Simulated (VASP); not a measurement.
A run of VASP 6.6.1 is set up as follows.

File INCAR:

```
SYSTEM = K16Li
  ALGO = Normal
  EDIFF = 1E-7
  ENCUT = 520
  ISIF = 2
  ISMEAR = -1
  LASPH = .TRUE.
  LCHARG = .FALSE.
  LREAL = Auto
  LWAVE = .FALSE.
  NBANDS = 88
  NELM = 60
  PREC = Accurate
  SIGMA = 0.15
```

File KPOINTS:

```
k-points
0
G
  1 1 1
  0 0 0
```

The input POSCAR:

```
K16Li
1.0
    8.9520000000      0.0000000000      0.0000000000
    0.0000000000      8.9520000000      0.0000000000
    0.0000000000      0.0000000000      8.9520000000
K Li
16 1
Direct
   -0.2054177837      0.0995196604      0.1475536193
    0.4688672922     -0.0011729223     -0.0716487936
    0.0260500447      0.4570375335      0.0609025916
   -0.0099307417     -0.0721626452      0.5284405719
    0.2845732797      0.2937667560      0.2542672029
    0.3797028597      0.5390303843     -0.0984807864
    0.4503686327     -0.2494749777      0.4712913315
    0.6596067918      0.4087578195      0.1739946381
    0.1356233244      0.5074843610      0.6038427167
    0.1627122431      0.8334562109      0.2095397676
    0.2848525469      0.2589142091      0.6531054513
    0.7327301162      0.4415437891      0.4856009830
    0.7605898123      0.7438672922      0.1971961573
    0.8553731010      0.1485366399      0.7921246649
    0.1499553172      0.8909182306      0.8106009830
    0.7413985702      0.5828976765      0.8244191242
    0.5744079535      0.0703976765      0.4833221626
```

Potentials or basis: VASP PAW LDA potentials, release 64 (K_sv, Li_sv).

Command:

```sh
$ cat potpaw_LDA.64/K_sv/POTCAR potpaw_LDA.64/Li_sv/POTCAR > POTCAR
$ mpirun -np 1 vasp_gam > vasp.out
```

Task: Predict the band gap on the k mesh.

Result: Zero (an odd number of electrons rules out a gap without spin polarisation).

Task: Predict the largest force.

Result: 1.562 eV/Å.

Forces on the atoms (eV/Å):
```
K    0.343 -0.209  0.401
K    0.341  0.088  0.097
K    0.306 -0.043 -0.044
K   -0.565  0.052 -0.650
K    0.068 -0.419  0.050
K    0.181  0.162  0.247
K   -0.049 -0.042  0.099
K   -0.729 -0.268 -0.350
K   -0.989  1.058 -0.586
K    0.327  0.011 -0.126
K    0.825 -1.242  0.194
K    0.159 -0.333  0.601
K   -0.143  0.446  0.111
K   -0.360  0.249 -0.194
K   -0.010 -0.310  0.540
K    0.161  0.553 -0.340
Li   0.134  0.247 -0.049
```

Caveat: the k points lie up to 0.70 Å⁻¹ apart, too coarse for converged energies and pressures of a metal; the atoms stand as in a frame of molecular dynamics.

Timing: the LDA single point behind this (17 atoms in its input) took 85 s (wall time) on one MPI rank of Intel Xeon 8481C. The host was shared, so the time is rough.
